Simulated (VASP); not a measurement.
# Rb4ErP (I4/mmm) in VASP: single point with PBE

Aim: the single point of Rb4ErP with PBE.

All numbers are computed with VASP 6.6.1; they aren't measurements. Logs are shortened: lines on timing, memory, paths and dates and some standing lists are left out, and cuts for length are marked.

### Step 1. The cell of the first run

Symmetry: I4/mmm, No. 139, tetragonal system. The conventional cell has a = 6.304 Å, b = 6.304 Å, c = 12.970 Å, α = 90.00°, β = 90.00°, γ = 90.00°. Within 4.6 Å of Rb (site symmetry -4m2) lie 6 Rb at 3.24 to 4.46 Å and 4 Er at 4.52 Å and 4 P at 4.52 Å. Within 4.1 Å of Rb (site symmetry mmm) lie 2 Er at 3.15 Å and 2 P at 3.15 Å and 2 Rb at 3.24 Å. Er (site symmetry 4/mmm) has 4 Rb at 3.15 Å within 4.1 Å. Within 4.1 Å of P (site symmetry 4/mmm) lie 4 Rb at 3.15 Å.

The cell was generated, and may not be a known phase.

### Step 2. Single point, PBE

File INCAR:

```
SYSTEM = Rb4ErP
PREC = Accurate
ENCUT = 690
EDIFF = 1E-6
ISMEAR = 0
SIGMA = 0.1
LREAL = .FALSE.
LASPH = .TRUE.
NELM = 300
ALGO = All
ISIF = 2
LWAVE = .FALSE.
LCHARG = .FALSE.
GGA = PE
NBANDS = 40
GGA_COMPAT = .FALSE.
LMAXMIX = 6
ISEARCH = 1
KPAR = 4
```

File KPOINTS:

```
regular mesh
0
G
  4 4 4
  0 0 0
```

File POSCAR:

```
Rb4ErP
1.0
   -3.1520356500      3.1520356500      6.4848716300
    3.1520356500     -3.1520356500      6.4848716300
    3.1520356500      3.1520356500     -6.4848716300
Rb Er P
4 1 1
Direct
    0.7500000000      0.2500000000      0.5000000000
    0.2500000000      0.7500000000      0.5000000000
    0.5000000000      0.0000000000      0.5000000000
    0.0000000000      0.5000000000      0.5000000000
    0.0000000000      0.0000000000      0.0000000000
    0.5000000000      0.5000000000      0.0000000000
```

Potentials or basis: VASP PAW PBE potentials, release 64 (Rb_sv, Er, P).

Run with:

```bash
$ cat potpaw_PBE.64/Rb_sv/POTCAR potpaw_PBE.64/Er/POTCAR potpaw_PBE.64/P/POTCAR > POTCAR
$ mpirun -np 4 vasp_std > vasp.out
```

OUTCAR:

```text
SYSTEM = Rb4ErP
   PREC = Accurate
   ENCUT = 690
   EDIFF = 1E-6
   ISMEAR = 0
   LREAL = .FALSE.
   LASPH = .TRUE.
   NELM = 300
   ISIF = 2
   GGA = PE

 ion  position               nearest neighbor table
   1  0.750  0.250  0.500-   3 3.24   4 3.24   2 4.46   2 4.46   2 4.46   2 4.46   5 4.52   5 4.52
                             5 4.52   5 4.52   4 5.51   3 5.51   4 5.51   3 5.51   4 5.51   3 5.51
   2  0.250  0.750  0.500-   3 3.24   4 3.24   1 4.46   1 4.46   1 4.46   1 4.46   5 4.52   5 4.52
                             5 4.52   5 4.52   3 5.51   4 5.51   3 5.51   4 5.51   4 5.51   3 5.51
   3  0.500  0.000  0.500-   5 3.15   6 3.15   6 3.15   5 3.15   1 3.24   2 3.24   4 4.46   4 4.46
                             4 4.46   4 4.46   1 5.51   2 5.51   2 5.51   1 5.51   1 5.51   2 5.51
   4  0.000  0.500  0.500-   5 3.15   6 3.15   5 3.15   6 3.15   1 3.24   2 3.24   3 4.46   3 4.46
                             3 4.46   3 4.46   2 5.51   1 5.51   1 5.51   2 5.51   2 5.51   1 5.51
   5  0.000  0.000  0.000-   3 3.15   4 3.15   4 3.15   3 3.15   1 4.52   2 4.52   1 4.52   2 4.52
                             1 4.52   1 4.52   2 4.52   2 4.52
   6  0.500  0.500  0.000-   3 3.15   4 3.15   3 3.15   4 3.15

  LATTYP: Found a body centered tetragonal cell.
 ALAT       =     6.3040713000
 C/A-ratio  =     2.0573598620

  Lattice vectors:

 A1 = (  -3.1520356500,   3.1520356500,   6.4848716300)
 A2 = (   3.1520356500,  -3.1520356500,   6.4848716300)
 A3 = (   3.1520356500,   3.1520356500,  -6.4848716300)

Analysis of symmetry for initial positions (statically):
=====================================================================
 Subroutine PRICEL returns:
 Original cell was already a primitive cell.

 Routine SETGRP: Setting up the symmetry group for a
 body centered tetragonal supercell.

 Subroutine GETGRP returns: Found 16 space group operations
 (whereof 16 operations were pure point group operations)
 out of a pool of 16 trial point group operations.

The static configuration has the point symmetry D_4h.

Analysis of symmetry for dynamics (positions and initial velocities):
=====================================================================
 Subroutine PRICEL returns:
 Original cell was already a primitive cell.

 Routine SETGRP: Setting up the symmetry group for a
 body centered tetragonal supercell.

 Subroutine GETGRP returns: Found 16 space group operations
 (whereof 16 operations were pure point group operations)
 out of a pool of 16 trial point group operations.

The dynamic configuration has the point symmetry D_4h.

 Subroutine INISYM returns: Found 16 space group operations
 (whereof 16 operations are pure point group operations),
 and found     1 'primitive' translations

----------------------------------------------------------------------------------------

                                     Primitive cell

  volume of cell :     257.7173

  direct lattice vectors                    reciprocal lattice vectors
    -3.152035650  3.152035650  6.484871630     0.000000000  0.158627648  0.077102529
     3.152035650 -3.152035650  6.484871630     0.158627648  0.000000000  0.077102529
     3.152035650  3.152035650 -6.484871630     0.158627648  0.158627648  0.000000000

  length of vectors
     7.869194211  7.869194211  7.869194211     0.176373270  0.176373270  0.224333370

  position of ions in fractional coordinates (direct lattice)
     0.750000000  0.250000000  0.500000000
     0.250000000  0.750000000  0.500000000
     0.500000000  0.000000000  0.500000000
     0.000000000  0.500000000  0.500000000
     0.000000000  0.000000000  0.000000000
     0.500000000  0.500000000  0.000000000

  ion indices of the primitive-cell ions
   primitive index   ion index
                 1           1
                 2           2
                 3           3
                 4           4
                 5           5
                 6           6

----------------------------------------------------------------------------------------

 KPOINTS: regular mesh

Automatic generation of k-mesh.
 Grid dimensions read from file:
 generate k-points for:    4    4    4

 Generating k-lattice:

  Cartesian coordinates                     Fractional coordinates (reciprocal lattice)
     0.000000000  0.039656912  0.019275632     0.250000000  0.000000000  0.000000000
     0.039656912  0.000000000  0.019275632     0.000000000  0.250000000  0.000000000
     0.039656912  0.039656912  0.000000000     0.000000000  0.000000000  0.250000000

  Length of vectors
     0.044093318  0.044093318  0.056083343

  Shift w.r.t. Gamma in fractional coordinates (k-lattice)
     0.000000000  0.000000000  0.000000000

 Subroutine IBZKPT returns following result:
 ===========================================

 Found     13 irreducible k-points:

 Following reciprocal coordinates:
            Coordinates               Weight
  0.000000  0.000000  0.000000      1.000000
  0.250000  0.000000  0.000000      8.000000
  0.500000  0.000000  0.000000      4.000000
  0.250000  0.250000  0.000000      8.000000
  0.500000  0.250000 -0.000000     16.000000
 -0.250000  0.250000  0.000000      4.000000
  0.500000  0.500000  0.000000      2.000000
  0.250000  0.250000  0.250000      2.000000
 -0.250000  0.250000  0.250000      4.000000
  0.500000  0.500000  0.250000      4.000000
 -0.250000  0.500000  0.250000      8.000000
 -0.250000 -0.250000  0.250000      2.000000
  0.500000  0.500000  0.500000      1.000000
   k-points           NKPTS =     13   k-points in BZ     NKDIM =     13   number of bands    NBANDS=     40
   number of dos      NEDOS =    301   number of ions     NIONS =      6
   total plane-waves  NPLWV = 343000
   dimension x,y,z NGX =    70 NGY =   70 NGZ =   70
   dimension x,y,z NGXF=   140 NGYF=  140 NGZF=  140
   ions per type =               4   1   1
   NGX,Y,Z   is equivalent  to a cutoff of  14.79, 14.79, 14.79 a.u.
   NGXF,Y,Z  is equivalent  to a cutoff of  29.58, 29.58, 29.58 a.u.
 SYSTEM =  Rb4ErP
   PREC   = accura    normal or accurate (medium, high low for compatibility)
   ISTART =      0    job   : 0-new  1-cont  2-samecut
   ICHARG =      2    charge: 1-file 2-atom 10-const
   ISPIN  =      1    spin polarized calculation?
   LNONCOLLINEAR =      F non collinear calculations
   LSORBIT =      F    spin-orbit coupling
   LASPH  =      T    aspherical Exc in radial PAW
   ENCUT  =  690.0 eV  50.71 Ry    7.12 a.u.  16.85 16.85 16.85*2*pi/ulx,y,z
   NELM   =    300;   NELMIN=  2; NELMDL= -5     # of ELM steps
   EDIFF  = 0.1E-05   stopping-criterion for ELM
   LREAL  =      F    real-space projection
   EDIFFG = 0.1E-04   stopping-criterion for IOM
   NSW    =      0    number of steps for IOM
   IBRION =     -1    ionic relax: 0-MD 1-quasi-New 2-CG
   NFREE  =      0    steps in history (QN), initial steepest desc. (CG)
   ISIF   =      2    stress and relaxation
   ISYM   =      2    0-nonsym 1-usesym 2-fastsym
   POTIM  = 0.5000    time-step for ionic-motion
   TEBEG  =    0.0;   TEEND  =   0.0 temperature during run
   PSTRESS=    0.0 pullay stress
   NELECT =      63.0000    total number of electrons
   NUPDOWN=      -1.0000    fix difference up-down
   EMIN   =  10.00;   EMAX   =-10.00  energy-range for DOS
   EFERMI =   0.00;   METHOD = LEGACY
   ISMEAR =     0;   SIGMA  =   0.10  broadening in eV -4-tet -1-fermi 0-gaus
   EFERMI_NEDOS =   21; number of points for ismear=-14 and -15
   IALGO  =     58    algorithm
   IMIX   =      4    mixing-type and parameters
     AMIX     =   0.40;   BMIX     =  1.00
     AMIX_MAG =   1.60;   BMIX_MAG =  1.00
  volume/ion in A,a.u.               =      42.95       289.86
  Fermi-wavevector in a.u.,A,eV,Ry     =   1.023624  1.934369 14.256268  1.047806
  Thomas-Fermi vector in A             =   2.157368
   LORBIT       =      0    0 simple, 1 ext, 2 COOP (PROOUT), +10 PAW based schemes
   GGA     = PE    functional components
   LHFCALC =     F    Hartree Fock is set to
   AEXX    =    0.0000 exact exchange contribution
   IVDW    =     0    specifies the selected vdW correction
   LEPSILON=     F    determine dielectric tensor
   LRPA    =     F    only Hartree local field effects (RPA)
 non-spin polarized calculation
 Gauss-broadening in eV      SIGMA  =   0.10
  energy-cutoff  :      690.00
  volume of cell :      257.72
 maximum number of plane-waves:     10636
 NGX is ok and might be reduce to    70

 number of electron      62.9999997 magnetization

 Free energy of the ion-electron system (eV)
  ---------------------------------------------------
  ext. energy  EPLUGINS =         0.00000000
  ---------------------------------------------------
  free energy    TOTEN  =        -8.71424117 eV

  energy without entropy =       -8.49762400  energy(sigma->0) =       -8.60593258

 E-fermi :   1.6956     XC(G=0):  -7.5623

 val. band max:        1.6846537841   @ k =   0.5000   0.5000   0.2500
 cond. band min:       1.6992620824   @ k =  -0.2500   0.5000   0.2500
 fundamental gap:      0.0146082983
 Fermi energy:         1.6956246415

 k-point     1 :       0.0000    0.0000    0.0000
  band No.  band energies     occupation
      1     -47.1611      2.00000
      2     -27.3800      2.00000
      3     -27.3488      2.00000
      4     -26.6432      2.00000
      5     -26.6359      2.00000
      6     -21.8539      2.00000
[... 32 lines left out ...]
     39       4.4231      0.00000
     40       4.4473      0.00000

 k-point     2 :       0.2500    0.0000    0.0000
  band No.  band energies     occupation
      1     -47.1611      2.00000
      2     -27.3755      2.00000
      3     -27.3534      2.00000
      4     -26.6460      2.00000
      5     -26.6384      2.00000
      6     -21.8538      2.00000
[... 462 lines left out ...]
     39       4.4456      0.00000
     40       4.4616      0.00000

 k-point    13 :       0.5000    0.5000    0.5000
  band No.  band energies     occupation
      1     -47.1611      2.00000
      2     -27.3662      2.00000
      3     -27.3622      2.00000
      4     -26.6588      2.00000
      5     -26.6208      2.00000
      6     -21.8539      2.00000
[... 32 lines left out ...]
     39       4.2390      0.00000
     40       4.5550      0.00000

------------------------ aborting loop because EDIFF is reached ----------------------------------------

  FORCE on cell =-STRESS in cart. coord.  units (eV):
  Direction    XX          YY          ZZ          XY          YZ          ZX
  --------------------------------------------------------------------------------------
  -------------------------------------------------------------------------------------
  Total        5.7250000      5.7250000      6.9734324      0.0000000     -0.0000000      0.0000000
  in kB       35.5911855     35.5911855     43.3524415      0.0000000     -0.0000000      0.0000000
  external PRESSURE =      38.1782709 kB  Pullay stress =       0.0000000 kB

 VOLUME and BASIS-vectors are now :
 -----------------------------------------------------------------------------
  energy-cutoff  :      690.00
  volume of cell :      257.72
      direct lattice vectors                 reciprocal lattice vectors
    -3.152035650  3.152035650  6.484871630     0.000000000  0.158627648  0.077102529
     3.152035650 -3.152035650  6.484871630     0.158627648  0.000000000  0.077102529
     3.152035650  3.152035650 -6.484871630     0.158627648  0.158627648  0.000000000

 POSITION                                       TOTAL-FORCE (eV/Angst)
 -----------------------------------------------------------------------------------
      0.00000      3.15204      3.24244         0.000000      0.000000      0.000000
      3.15204      0.00000      3.24244        -0.000000     -0.000000     -0.000000
      0.00000      3.15204      0.00000        -0.000000      0.000000     -0.000000
      3.15204      0.00000      0.00000        -0.000000      0.000000     -0.000000
      0.00000      0.00000      0.00000        -0.000000      0.000000     -0.000000
      0.00000      0.00000      6.48487        -0.000000      0.000000     -0.000000
 -----------------------------------------------------------------------------------
    total drift:                                0.000000     -0.000000     -0.000000

  FREE ENERGIE OF THE ION-ELECTRON SYSTEM (eV)
  ---------------------------------------------------
  free  energy   TOTEN  =        -8.7142411661 eV

  energy  without entropy=       -8.4976344997  energy(sigma->0) =       -8.60593783
```

It took 27 min on 4 MPI ranks of Intel Xeon Platinum 8488C (Sapphire Rapids), shared host; peak memory 0.94 GiB.

What came out:

```yaml
Free_energy: -8.7142 eV
Pressure: 3.8 GPa
Band_gap_on_the_k_mesh: zero (an odd number of electrons rules out a gap without spin polarisation)
```

Stress tensor (GPa, compression positive):
```
3.56 0.00 0.00
0.00 3.56 0.00
0.00 0.00 4.34
```

Caveat: the cell stands under pressure; spin-orbit coupling is left out, which moves the levels of the heavy elements; semilocal functionals describe open f shells poorly, which spoils levels, moments and volumes. Spin polarisation is off, so any magnetic state and its effect on volume and gap are missing.
